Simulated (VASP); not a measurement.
**PbS: single point with PBEsol+D4**

PbS, a slab with vacuum:

```
Pb S
1.0
     4.08970    0.00000    0.00000
     0.00000    3.78817    0.00000
     0.00000    0.00000   17.90297
Pb S
2 2
Direct
  0.00000 0.00000 0.33514
  0.50000 0.00000 0.53297
  0.00000 0.50000 0.46703
  0.50000 0.50000 0.66486
```

```json
{
  "Program": "VASP 6.6.1",
  "Task": "single point",
  "Functional": "PBEsol",
  "Dispersion": "D4",
  "Potentials or basis": "VASP PAW PBE potentials, release 64 (Pb_d, S)",
  "Cutoff": "400 eV",
  "k mesh": "4 × 4 × 1",
  "Occupations": "methfessel-paxton, width 0.05 eV",
  "Spin": "no spin polarisation"
}
```

```yaml
Largest_force: 1.437 eV/Å
Band_gap_on_the_k_mesh: zero (bands 20 and 21 overlap by 0.67 eV)
Dispersion_energy_per_atom: -0.135 eV
```

Forces in eV/Å, atoms in the order of the input:
```
Pb   0.000  0.000  1.339
Pb   0.000  0.000  1.294
S    0.000  0.000 -1.196
S    0.000  0.000 -1.437
```

Levels at points of the mesh, in eV from the Fermi level:
```tsv
k point	band 16	band 17	band 18	band 19	band 20	band 21	band 22	band 23	band 24	band 25
(0.00, 0.00, 0.00)	-2.46	-2.18	-1.14	-0.08	-0.01	0.90	2.14	2.31	3.18	3.41
(0.50, 0.00, 0.00)	-2.94	-1.66	-1.36	-1.26	0.04	0.10	0.75	3.04	3.76	3.95
(0.00, 0.50, 0.00)	-3.19	-1.64	-1.62	-1.08	-0.18	0.20	1.55	2.47	2.49	3.54
(0.50, 0.50, 0.00)	-4.04	-3.15	-1.79	-0.86	-0.84	-0.63	0.32	0.98	2.93	3.06
```

It took 2.2 min on 1 thread of Intel Xeon 8481C (shared host), peak memory 0.3 GiB.

Caveat: the k points lie up to 0.41 Å⁻¹ apart, too coarse for converged energies and pressures of a metal; the PAW data sets were made with another functional, which shifts forces and pressure a little; spin-orbit coupling is left out, which moves the levels of the heavy elements.
